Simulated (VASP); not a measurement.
A run of VASP 6.6.1 is set up as follows.

File INCAR:

```
SYSTEM = MgH8Cl2O4
ALGO = Normal
EDIFF = 1E-8
ENCUT = 520
GGA = PE
ISIF = 2
ISMEAR = -1
KPAR = 4
LASPH = .TRUE.
LCHARG = .FALSE.
LEFG = .TRUE.
LREAL = Auto
LWAVE = .FALSE.
NBANDS = 132
NELM = 60
PREC = Accurate
SIGMA = 0.02
```

Contents of KPOINTS:

```
k-points
0
G
  3 3 2
  0 0 0
```

File POSCAR:

```
MgH8Cl2O4
1.0
    7.2557000000      0.0000000000      0.0000000000
    0.0000000000      8.4285000000      0.0000000000
    0.0000000000      0.0000000000     11.0412000000
Mg H Cl O
4 32 8 16
Direct
    0.5000000000      0.8774173942      0.2500000000
    0.0000000000      0.6225826058      0.7500000000
    0.5000000000      0.1225826058      0.7500000000
    0.0000000000      0.3774173942      0.2500000000
    0.7089199682      0.9675726786      0.0556447098
    0.7910800318      0.5324273214      0.5556447098
    0.2089199682      0.5324273214      0.9443552902
    0.2910800318      0.9675726786      0.4443552902
    0.2910800318      0.0324273214      0.9443552902
    0.2089199682      0.4675726786      0.4443552902
    0.7910800318      0.4675726786      0.0556447098
    0.7089199682      0.0324273214      0.5556447098
    0.6980663280      0.7838674751      0.0542869842
    0.8019336720      0.7161325249      0.5542869842
    0.1980663280      0.7161325249      0.9457130158
    0.3019336720      0.7838674751      0.4457130158
    0.3019336720      0.2161325249      0.9457130158
    0.1980663280      0.2838674751      0.4457130158
    0.8019336720      0.2838674751      0.0542869842
    0.6980663280      0.2161325249      0.5542869842
    0.5713439090      0.5608219501      0.3031510071
    0.9286560910      0.9391780499      0.8031510071
    0.0713439090      0.9391780499      0.6968489929
    0.4286560910      0.5608219501      0.1968489929
    0.4286560910      0.4391780499      0.6968489929
    0.0713439090      0.0608219501      0.1968489929
    0.9286560910      0.0608219501      0.3031510071
    0.5713439090      0.4391780499      0.8031510071
    0.5738714716      0.1942701331      0.3014322214
    0.9261285284      0.3057298669      0.8014322214
    0.0738714716      0.3057298669      0.6985677786
    0.4261285284      0.1942701331      0.1985677786
    0.4261285284      0.8057298669      0.6985677786
    0.0738714716      0.6942701331      0.1985677786
    0.9261285284      0.6942701331      0.3014322214
    0.5738714716      0.8057298669      0.8014322214
    0.2275946356      0.8784724451      0.0996065785
    0.2724053644      0.6215275549      0.5996065785
    0.7275946356      0.6215275549      0.9003934215
    0.7724053644      0.8784724451      0.4003934215
    0.7724053644      0.1215275549      0.9003934215
    0.7275946356      0.3784724451      0.4003934215
    0.2724053644      0.3784724451      0.0996065785
    0.2275946356      0.1215275549      0.5996065785
    0.5000000000      0.6318982407      0.2500000000
    0.0000000000      0.8681017593      0.7500000000
    0.5000000000      0.3681017593      0.7500000000
    0.0000000000      0.1318982407      0.2500000000
    0.6864378172      0.8758014329      0.1086690325
    0.8135621828      0.6241985671      0.6086690325
    0.1864378172      0.6241985671      0.8913309675
    0.3135621828      0.8758014329      0.3913309675
    0.3135621828      0.1241985671      0.8913309675
    0.1864378172      0.3758014329      0.3913309675
    0.8135621828      0.3758014329      0.1086690325
    0.6864378172      0.1241985671      0.6086690325
    0.5000000000      0.1230539922      0.2500000000
    0.0000000000      0.3769460078      0.7500000000
    0.5000000000      0.8769460078      0.7500000000
    0.0000000000      0.6230539922      0.2500000000
```

Potentials or basis: VASP PAW PBE potentials, release 64 (Mg, H, Cl, O).

Run with:

```sh
$ cat potpaw_PBE.64/Mg/POTCAR potpaw_PBE.64/H/POTCAR potpaw_PBE.64/Cl/POTCAR potpaw_PBE.64/O/POTCAR > POTCAR
$ mpirun -np 4 vasp_std > vasp.out
```

(1) What does it give for the pressure?

(2) What does it give for the largest force?

(3) What does it give for the band gap on the k mesh?

Answers

(1) 0.5 GPa.

(2) 0.096 eV/Å.

(3) 5.33 eV.

Caveat: without QUAD_EFG the Cq values of the log hold for a quadrupole moment of 1 mb, not for the nuclei.

The VASP run behind this (60 atoms in its input) took 6.1 min of wall time on 4 MPI ranks of Intel Xeon Platinum 8488C (Sapphire Rapids). The host was shared, so the time is rough.
